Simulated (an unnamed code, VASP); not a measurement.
# SiRu: VASP beside the unnamed code

```
Si Ru
1.0
     2.93587    0.00000    0.00000
     0.00000    2.93587    0.00000
     0.00000    0.00000    2.93587
Si Ru
1 1
Cartesian
  1.4679 1.4679 1.4679
  0.0000 0.0000 0.0000
```

Alike in both runs: functional PBE; k mesh 14 × 14 × 14; occupations gaussian, width 0.1 eV; no spin polarisation.

The unnamed code relaxed the structure, and its values are those at the end. VASP's run is a single point on that final structure, the one shown.

|  | VASP | unnamed code |
| --- | --- | --- |
| version | VASP 6.6.1 | unnamed code |
| potentials or method | VASP PAW PBE potentials, release 64 (Si, Ru_pv), cutoff 500 eV | scalar-relativistic, plane waves, PAW |
| valence electrons in the cell | 18 | 20 |

|  | VASP | unnamed code | unnamed code less VASP |
| --- | --- | --- | --- |
| gap on the k mesh at the Fermi level (eV) | none | none | - |
| pressure (GPa) | 0.0 | 0.0 | 0.00 |

A gap of «none» marks a metal or a gap that the smearing closes. The functional is the same, so the differences come from potentials, cutoffs and numerics. VASP's potentials hold 18 valence electrons a cell and the unnamed code's 20, so a difference there can come from the potentials and not from the codes.

Time and hardware:

- unnamed code: 5.2 s of wall time on 2 threads of an Intel Xeon Platinum 8488C (Sapphire Rapids), started by `dft run input.yaml --threads 2 --pin off --max-ram 5120MiB --backend cpu --events-out ev --progress --plain --runs-dir out`.

Each run was timed once on a shared host, so it is rough. The unnamed code's time covers its whole relaxation, of 5 steps. The unnamed code was a development build. These times show the scale of the cost.
